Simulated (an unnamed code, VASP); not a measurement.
One calculation of Ta, two programs

```
CELL_PARAMETERS angstrom
2.62686 0.00000 0.00000
-1.31343 2.27493 0.00000
0.00000 0.00000 6.06458
ATOMIC_POSITIONS crystal
Ta 0.66667 0.33333 0.75000
Ta 0.33333 0.66667 0.25000
```

Alike in both runs: task single point; functional PBEsol; k mesh 24 × 24 × 14; occupations gaussian, width 0.15 eV; no spin polarisation.

```csv
,VASP,unnamed code
version,VASP 6.6.1,unnamed code
potentials or method,"VASP PAW PBE potentials, release 64 (Ta_pv)","scalar-relativistic, plane waves, PAW"
plane-wave cutoff (eV),520,420
valence electrons in the cell,22,26
```

VASP gave:

* gap on the k mesh at the Fermi level (eV): none
* pressure (GPa): 17.2
* traceless stress, the component that is largest in VASP (GPa): -47.21

Which values does the unnamed code return?

gap on the k mesh at the Fermi level (eV): none; pressure (GPa): 16.7; traceless stress, the component that is largest in VASP (GPa): -46.74.

VASP's potentials were made for PBE, not for PBEsol. A gap of «none» marks a metal or a gap that the smearing closes. VASP's potentials hold 22 valence electrons a cell and the unnamed code's 26, so a difference there can come from the potentials and not from the codes.

Neither program's run includes spin-orbit coupling.

Cost of the runs:

|  | VASP | unnamed code |
| --- | --- | --- |
| wall time | not given | 17 s |
| run on | 1 core | 1 thread |
| processor | Intel Xeon 6975P-C (Granite Rapids) | Arm Neoverse V1 |
| launch command | `mpirun -np 1 vasp_std > vasp.out` | `dft run input.yaml --threads 1 --pin off --max-ram 2560MiB --backend cpu --events-out ev --progress --plain --runs-dir out` |

Each time is that of a single run on a host shared with other jobs, which can slow it. A time includes anything else that the run computed. The unnamed code was a development build. These times show the scale of the cost.
